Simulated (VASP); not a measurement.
# Ni3RuN3 (P4mm) in VASP: a series of runs, part 2 of 2

VASP 6.6.1.

**3. Single point, PBE (9.38 Å³/atom)**

This run uses another cell than the first one, of 9.38 Å³/atom.

INCAR

```
SYSTEM = Ni3RuN3
  PREC = Accurate
  ENCUT = 520
  EDIFF = 1E-6
  ISMEAR = 0
  SIGMA = 0.1
  LREAL = .False.
  LASPH = .True.
  NELM = 60
  ALGO = Normal
  ISIF = 2
  LWAVE = .False.
  LCHARG = .False.
  GGA = PE
  NBANDS = 38
```

KPOINTS

```
regular mesh
0
Gamma
  8 8 6
  0 0 0
```

POSCAR

```
Ni3RuN3
1.0
    3.6820571801      0.0000000000      0.0000000000
    0.0000000000      3.6820571801      0.0000000000
    0.0000000000      0.0000000000      4.8428002827
Ni Ru N
3 1 3
Direct
    0.0000000000      0.5000000000      0.4466194289
    0.5000000000      0.0000000000      0.4466194289
    0.5000000000      0.5000000000      0.8256810196
    0.0000000000      0.0000000000      0.0400000013
    0.0000000000      0.5000000000      0.8468368460
    0.5000000000      0.0000000000      0.8468368460
    0.0000000000      0.0000000000      0.4191094395
```

Potentials or basis: VASP PAW PBE potentials, release 64 (Ni, Ru_pv, N).

Run with:

```bash
$ cat potpaw_PBE.64/Ni/POTCAR potpaw_PBE.64/Ru_pv/POTCAR potpaw_PBE.64/N/POTCAR > POTCAR
$ mpirun -np 1 vasp_std > vasp.out
```

Wall time 2.9 min (1 thread of Intel Xeon Platinum 8259CL at 2.50GHz (Skylake/Cascade Lake), shared host); peak memory 0.26 GiB.

The run converged. Its results:

| Quantity | Value |
| --- | --- |
| Free energy | -47.7633 eV |
| Pressure | 23.3 GPa |
| Largest force | 0.097 eV/Å |
| Band gap on the k mesh | zero (an odd number of electrons rules out a gap without spin polarisation) |

Forces on the atoms (eV/Å):
```
Ni   0.000  0.000 -0.002
Ni   0.000  0.000 -0.002
Ni   0.000  0.000  0.004
Ru   0.000  0.000 -0.097
N    0.000  0.000  0.030
N    0.000  0.000  0.030
N    0.000  0.000  0.036
```

Stress tensor (GPa, compression positive):
```
23.46  0.00  0.00
 0.00 23.46  0.00
 0.00  0.00 22.93
```

Levels at points of the mesh, in eV from the Fermi level:
```tsv
k point	band 27	band 28	band 29	band 30	band 31	band 32	band 33	band 34
(0.00, 0.00, 0.00)	-0.86	-0.80	-0.80	-0.63	-0.38	1.46	1.95	1.95
(0.50, 0.00, 0.00)	-1.06	-0.88	-0.58	-0.03	0.85	0.87	1.44	2.29
(0.50, 0.50, 0.00)	-0.87	-0.13	-0.02	-0.02	1.17	1.78	1.78	2.22
(0.00, 0.00, 0.50)	-0.75	-0.75	-0.63	0.24	0.60	1.02	1.92	1.92
(0.50, 0.00, 0.50)	-0.87	-0.39	-0.26	0.07	0.93	1.36	1.69	2.21
(0.50, 0.50, 0.50)	-1.10	-0.76	0.19	0.19	1.91	1.91	2.27	2.27
```

Caveat: the cell stands under pressure; an odd number of electrons without spin polarisation forces a metal; a magnetic or distorted state may lie lower; the run has no spin polarisation.

**4. Single point, PBE**

INCAR

```
ALGO = Normal ; EDIFF = 1E-7
ENCUT = 520 ; GGA = PE
ISIF = 2 ; ISMEAR = 0
LASPH = True ; LCHARG = False
LREAL = False ; LWAVE = False
NBANDS = 38 ; NELM = 60
PREC = Accurate ; SIGMA = 0.1
```

KPOINTS

```
k-points
0
Gamma
  8 8 6
```

POSCAR

```
Ni3RuN3
1.0
    3.7435848956      0.0000000000      0.0000000000
    0.0000000000      3.7435848956      0.0000000000
    0.0000000000      0.0000000000      5.1482644980
Ni Ru N
3 1 3
Direct
    0.0000000000      0.5000000000      0.4565660668
    0.5000000000      0.0000000000      0.4565660668
    0.5000000000      0.5000000000      0.8225912986
    0.0000000000      0.0000000000      0.0422566187
    0.0000000000      0.5000000000      0.8437584748
    0.5000000000      0.0000000000      0.8437584748
    0.0000000000      0.0000000000      0.4062060096
```

Run with:

```bash
$ cat potpaw_PBE.64/Ni/POTCAR potpaw_PBE.64/Ru_pv/POTCAR potpaw_PBE.64/N/POTCAR > POTCAR
$ mpirun -np 1 vasp_std > vasp.out
```

Wall time 3.2 min (1 thread of Intel Xeon Platinum 8259CL at 2.50GHz (Skylake/Cascade Lake), shared host); peak memory 0.27 GiB.

The run converged. Its results:

```
Free energy            : -48.2027 eV
Pressure               : 0.3 GPa
Largest force          : 0.078 eV/Å
Band gap on the k mesh : zero (an odd number of electrons rules out a gap without spin polarisation)
```

Forces in eV/Å, atoms in the order of the input:
```
Ni   0.000  0.000  0.005
Ni   0.000  0.000  0.005
Ni   0.000  0.000  0.004
Ru   0.000  0.000 -0.078
N    0.000  0.000  0.029
N    0.000  0.000  0.029
N    0.000  0.000  0.006
```

Stress tensor (GPa, compression positive):
```
0.44 0.00 0.00
0.00 0.44 0.00
0.00 0.00 0.02
```

Levels at points of the mesh, in eV from the Fermi level:
```tsv
k point	band 25	band 26	band 27	band 28	band 29	band 30	band 31	band 32	band 33	band 34
(0.00, 0.00, 0.00)	-1.27	-1.06	-0.91	-0.66	-0.66	-0.51	-0.39	1.77	1.84	1.84
(0.50, 0.00, 0.00)	-1.45	-1.10	-0.93	-0.74	-0.37	-0.07	0.84	0.84	1.13	2.19
(0.50, 0.50, 0.00)	-0.77	-0.76	-0.76	-0.17	0.04	0.04	1.16	1.48	1.48	2.07
(0.00, 0.00, 0.50)	-1.27	-1.00	-0.64	-0.64	-0.51	0.16	0.55	0.80	1.70	1.70
(0.50, 0.00, 0.50)	-0.93	-0.93	-0.74	-0.37	-0.03	0.05	0.88	1.06	1.44	1.99
(0.50, 0.50, 0.50)	-1.07	-1.07	-0.93	-0.70	0.22	0.22	1.47	1.93	1.93	1.93
```

Caveat: an odd number of electrons without spin polarisation forces a metal; a magnetic or distorted state may lie lower; the run has no spin polarisation. With open d or f shells a metallic result of PBE can be an artefact of self-interaction; +U or a hybrid may open a gap.

**5. Relaxation of shape and atoms at fixed volume, PBE (9.38 Å³/atom)**

This run uses another cell than the first one, of 9.38 Å³/atom.

INCAR

```
SYSTEM = Ni3RuN3
PREC = Accurate ; ENCUT = 600
EDIFF = 1E-6 ; ISMEAR = 0
SIGMA = 0.1 ; LREAL = .False.
LASPH = .True. ; NELM = 100
ALGO = Normal ; ISIF = 4
LWAVE = .False. ; LCHARG = .False.
GGA = PE ; IBRION = 2
NSW = 50 ; EDIFFG = -0.01
```

KPOINTS

```
Automatic mesh
0
Gamma
  8 8 6
  0 0 0
```

POSCAR

```
Ni3RuN3
1.0
    3.6592350524      0.0000000000      0.0000000000
    0.0000000000      3.6592350524      0.0000000000
    0.0000000000      0.0000000000      4.9033963708
Ni Ru N
3 1 3
Direct
    0.0000000000      0.5000000000      0.4505216815
    0.5000000000      0.0000000000      0.4505216815
    0.5000000000      0.5000000000      0.8242416759
    0.0000000000      0.0000000000      0.0414238592
    0.0000000000      0.5000000000      0.8452936820
    0.5000000000      0.0000000000      0.8452936820
    0.0000000000      0.0000000000      0.4144067481
```

Run with:

```bash
$ cat potpaw_PBE.64/Ni/POTCAR potpaw_PBE.64/Ru_pv/POTCAR potpaw_PBE.64/N/POTCAR > POTCAR
$ mpirun -np 1 vasp_std > vasp.out
```

Run time: 18 min. Hardware: 1 thread of Intel Xeon Platinum 8259CL at 2.50GHz (Skylake/Cascade Lake), shared host; peak memory 0.29 GiB.

It converged, with:

```
Free energy                  : -47.7691 eV
Energy gained by relaxing    : 2.4 meV/atom
Ionic steps                  : 12
Pressure after relaxing      : 22.6 GPa
Largest force after relaxing : 0.009 eV/Å
Band gap on the k mesh       : zero (an odd number of electrons rules out a gap without spin polarisation)
```

Forces on the atoms (eV/Å):
```
Ni   0.000  0.000 -0.005
Ni   0.000  0.000 -0.005
Ni   0.000  0.000  0.008
Ru   0.000  0.000  0.009
N    0.000  0.000 -0.002
N    0.000  0.000 -0.002
N    0.000  0.000 -0.004
```

Step by step:
| step | energy change (eV) | largest force (eV/Å) | pressure (GPa) | volume (Å³) |
| --- | --- | --- | --- | --- |
| 1 | 0.0000 | 0.4076 | 24.85 | 65.66 |
| 2 | -0.0077 | 0.2834 | 23.91 | 65.66 |
| 3 | -0.0077 | 0.3168 | 23.81 | 65.66 |
| 4 | -0.0127 | 0.1413 | 23.31 | 65.66 |
| 5 | -0.0136 | 0.1565 | 22.98 | 65.66 |
| 6 | -0.0150 | 0.1122 | 22.87 | 65.66 |
| 7 | -0.0162 | 0.0300 | 22.67 | 65.66 |
| 8 | -0.0164 | 0.0305 | 22.67 | 65.66 |
| 9 | -0.0164 | 0.0311 | 22.68 | 65.66 |
| 10 | -0.0165 | 0.0439 | 22.67 | 65.66 |
| 11 | -0.0165 | 0.0274 | 22.65 | 65.66 |
| 12 | -0.0165 | 0.0093 | 22.60 | 65.66 |

Final structure:
```
Ni Ru N
1.0
     3.69169    0.00000    0.00000
     0.00000    3.69169    0.00000
     0.00000    0.00000    4.81757
Ni Ru N
3 1 3
Direct
  0.00000 0.50000 0.44574
  0.50000 0.00000 0.44574
  0.50000 0.50000 0.82653
  0.00000 0.00000 0.03836
  0.00000 0.50000 0.84784
  0.50000 0.00000 0.84784
  0.00000 0.00000 0.41964
```

Levels at points of the mesh, in eV from the Fermi level:
```tsv
k point	band 28	band 29	band 30	band 31	band 32	band 33
(0.00, 0.00, 0.00)	-0.80	-0.80	-0.64	-0.39	1.41	1.93
(0.50, 0.00, 0.00)	-0.89	-0.60	-0.02	0.83	0.85	1.44
(0.50, 0.50, 0.00)	-0.12	-0.02	-0.02	1.13	1.77	1.77
(0.00, 0.00, 0.50)	-0.76	-0.64	0.24	0.57	1.12	1.90
(0.50, 0.00, 0.50)	-0.38	-0.28	0.07	0.89	1.41	1.67
(0.50, 0.50, 0.50)	-0.77	0.18	0.18	1.88	1.93	2.25
```

Caveat: an odd number of electrons without spin polarisation forces a metal; a magnetic or distorted state may lie lower; the run has no spin polarisation. With open d or f shells a metallic result of PBE can be an artefact of self-interaction; +U or a hybrid may open a gap.

**6. The runs side by side**

```csv
task,cell,cutoff (eV),gap on the mesh (eV),pressure (GPa),largest force (eV/Å)
relaxation of cell and atoms,"relaxed from a = 3.750, b = 3.750, c = 5.127 Å, 7 atoms, atomic positions A",600,none,0.0,0.01
single point,"a = 3.682, b = 3.682, c = 4.843 Å, 7 atoms, atomic positions B",520,none,23.3,0.10
single point,"a = 3.744, b = 3.744, c = 5.148 Å, 7 atoms, atomic positions C",520,none,0.3,0.08
relaxation of shape and atoms at fixed volume,"relaxed from a = 3.659, b = 3.659, c = 4.903 Å, 7 atoms, atomic positions D",600,none,22.6,0.01
```

Alike in all rows: level PBE; potentials or basis VASP PAW PBE potentials, release 64 (Ni, Ru_pv, N); no spin polarisation; k mesh 8 × 8 × 6; smearing gaussian 0.1 eV.

Caveats: an odd number of electrons without spin polarisation forces a metal; a magnetic or distorted state may lie lower; the run has no spin polarisation; the cell stands under pressure (at least some runs).

Absolute energies hang on the potentials; compare differences alone.
